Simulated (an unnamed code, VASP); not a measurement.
# La4MgTi3O12: VASP beside the unnamed code

```
La Mg Ti O
1.0
     5.59734    0.00000    0.00000
    -0.01657    5.65853    0.00000
    -0.00016   -0.01536    7.93594
La Mg Ti O
4 1 3 12
Direct
  0.00666 0.03860 0.25348
  0.49258 0.54341 0.25404
  0.50742 0.45659 0.74596
  0.99334 0.96140 0.74652
  0.50000 0.00000 0.50000
  0.00000 0.50000 0.00000
  0.00000 0.50000 0.50000
  0.50000 0.00000 0.00000
  0.07615 0.51787 0.74858
  0.21592 0.78460 0.04000
  0.19886 0.78910 0.45725
  0.28644 0.28476 0.04221
  0.28954 0.30226 0.45902
  0.41824 0.02232 0.75484
  0.58176 0.97768 0.24516
  0.71046 0.69774 0.54098
  0.71356 0.71524 0.95779
  0.80114 0.21090 0.54275
  0.78408 0.21540 0.96000
  0.92385 0.48213 0.25142
```

Alike in both runs: task electric field gradients; functional r2SCAN; k mesh 6 × 6 × 4; occupations fermi-dirac, width 0.05 eV; no spin polarisation.

|  | VASP | unnamed code |
| --- | --- | --- |
| version | VASP 6.6.1 | unnamed code |
| potentials or method | VASP PAW PBE potentials, release 64 (La, Mg, Ti_sv, O) | plane-wave PAW, scalar-relativistic |
| plane-wave cutoff (eV) | 520 | 500 |
| valence electrons in the cell | 154 | 162 |

The unnamed code gave:

| Quantity | Value |
| --- | --- |
| pressure (GPa) | -3.6 |
| traceless stress, the component that is largest in VASP (GPa) | 0.26 |
| rms of the force components (eV/Å) | 0.079 |
| size of Vzz on the site where it differs most (V/Å²) | 14.5 |

Q: Which values does VASP return?

A: Pressure (GPa): -3.7; traceless stress, the component that is largest in VASP (GPa): 0.24; rms of the force components (eV/Å): 0.059; size of Vzz on the site where it differs most (V/Å²): 12.1.

VASP's potentials were made for PBE, not for r2SCAN. Atom by atom the forces differ by 0.030 eV/Å (rms over components). The functional is the same, so the differences come from potentials, cutoffs and numerics. VASP's potentials hold 154 valence electrons a cell and the unnamed code's 162, so a difference there can come from the potentials and not from the codes.

Neither program's run includes spin-orbit coupling.

Time and hardware:

|  | VASP | unnamed code |
| --- | --- | --- |
| wall time | not given | 276 s |
| run on | 4 cores (one MPI rank each) | 2 threads |
| processor | Intel Xeon 6975P-C (Granite Rapids) | Arm Neoverse V2 |
| launch command | `mpirun -np 4 vasp_std > vasp.out` | `dft run input.yaml --threads 2 --pin off --max-ram 5120MiB --backend cpu --events-out ev --progress --plain --runs-dir out` |

Each time is that of a single run on a host shared with other jobs, which can slow it. A time includes anything else that the run computed. The unnamed code was a development build. These times show the scale of the cost.
